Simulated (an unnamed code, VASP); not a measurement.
# One calculation of Na4H, two programs

```
CELL_PARAMETERS angstrom
7.26651 0.00000 0.00000
-2.42217 6.85093 0.00000
0.00000 0.00000 20.96654
ATOMIC_POSITIONS crystal
Na 0.25000 0.25000 0.19078
Na 0.25000 0.75000 0.19078
Na 0.75000 0.25000 0.19078
Na 0.75000 0.75000 0.19078
Na 0.00000 0.00000 0.33227
Na 0.00000 0.50000 0.33227
Na 0.50000 0.00000 0.33227
Na 0.50000 0.50000 0.33227
H 0.11506 0.33333 0.43004
H 0.21827 0.33333 0.43004
```

Alike in both runs: task single point; functional PBE; k mesh 4 × 4 × 1; occupations gaussian, width 0.1 eV; no spin polarisation.

|  | VASP | unnamed code |
| --- | --- | --- |
| version | VASP 6.6.1 | unnamed code |
| potentials or method | VASP PAW PBE potentials, release 64 (Na_pv, H) | scalar-relativistic, plane waves, PAW |
| plane-wave cutoff (eV) | 400 | 420 |
| valence electrons in the cell | 58 | 74 |

The unnamed code gave:

- gap on the k mesh at the Fermi level (eV): none
- rms of the force components (eV/Å): 0.077

**Question.** Estimate VASP's values.

**Answer.** gap on the k mesh at the Fermi level (eV): none; rms of the force components (eV/Å): 0.079.

Atom by atom the forces differ by 0.003 eV/Å (rms over components). A gap of «none» marks a metal or a gap that the smearing closes. With one functional, cell and mesh, what is left measures potentials, basis and numerics. VASP's potentials hold 58 valence electrons a cell and the unnamed code's 74, so a difference there can come from the potentials and not from the codes.

How long it took:

- unnamed code: 20 s of wall time on 1 thread of an AMD EPYC 7R43 (Zen 3), started by `dft run input.yaml --threads 1 --pin off --max-ram 3072MiB --backend cpu --events-out ev --progress --plain --runs-dir out`.

Each run was timed once on a host shared with other jobs, which can slow it. A time includes anything else that the run computed. The unnamed code was a development build. These times show the scale of the cost.
